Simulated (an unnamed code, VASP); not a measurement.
# Ir in VASP and in the unnamed code

INCAR

```
ALGO = Normal ; EDIFF = 1E-6
ENCUT = 500 ; GGA = CA
GGA_COMPAT = False ; ISIF = 2
ISMEAR = 0 ; LASPH = True
LCHARG = False ; LREAL = False
LWAVE = False ; NBANDS = 14
NELM = 120 ; PREC = Accurate
SIGMA = 0.15
```

KPOINTS

```
k-points
0
Gamma
  22 22 22
```

File POSCAR:

```
Ir
1.0
    0.0000000000      1.9197068250      1.7770726079
    1.9197068250      0.0000000000      1.7770726079
    1.9197068250      1.9197068250      0.0000000000
Ir
1
Direct
    0.0000000000      0.0000000000      0.0000000000
```

Input for the unnamed code:

```yaml
crystal:
  lattice:
    - [0.0, 1.919706825, 1.7770726079]
    - [1.919706825, 0.0, 1.7770726079]
    - [1.919706825, 1.919706825, 0.0]
  atoms:
    - { symbol: Ir, position: [0.0, 0.0, 0.0] }
basis:
  ecutwfc: 420
kpoints:
  mp_grid: { grid: [22, 22, 22] }
hamiltonian:
  xc: lda
  pseudopotentials: { kind: paw, paw: { folder: soft_1 } }
scf:
  occupations: { method: gaussian, width: 0.15 }
output:
  forces: true
  stress: true
  eigenvalues: true
  write_density: true
  write_potential: true
  elf: true
  volumetric_format: npy
```

Alike in both runs: task single point; functional LDA; k mesh 22 × 22 × 22; occupations gaussian, width 0.15 eV; no spin polarisation.

|  | VASP | unnamed code |
| --- | --- | --- |
| version | VASP 6.6.1 | unnamed code |
| potentials or method | VASP PAW LDA potentials, release 64 (Ir_sv_GW), cutoff 500 eV | scalar-relativistic, plane waves, PAW |
| valence electrons in the cell | 17 | 17 |

```tsv
	VASP	unnamed code	unnamed code less VASP
gap on the k mesh at the Fermi level (eV)	none	none	-
pressure (GPa)	25.4	27.1	+1.70
traceless stress, the component that is largest in VASP (GPa)	22.05	22.16	+0.112
```

LDA's correlation is that of Perdew and Zunger in VASP and of Perdew and Wang (1992) in the unnamed code. A gap of «none» marks a metal or a gap that the smearing closes.

Neither program's run includes spin-orbit coupling.

Cost of the runs:

|  | VASP | unnamed code |
| --- | --- | --- |
| wall time | not given | 12 s |
| run on | 1 core | 1 thread |
| processor | Intel Xeon 6975P-C (Granite Rapids) | Intel Xeon Platinum 8223CL (Skylake/Cascade Lake) |
| launch command | `mpirun -np 1 vasp_std > vasp.out` | `dft run input.yaml --threads 1 --pin off --max-ram 2048MiB --backend cpu --events-out ev --progress --plain --runs-dir out` |

Each time is that of a single run on a host shared with other jobs, which can slow it. A time includes anything else that the run computed. The unnamed code was a development build. These times show the scale of the cost.
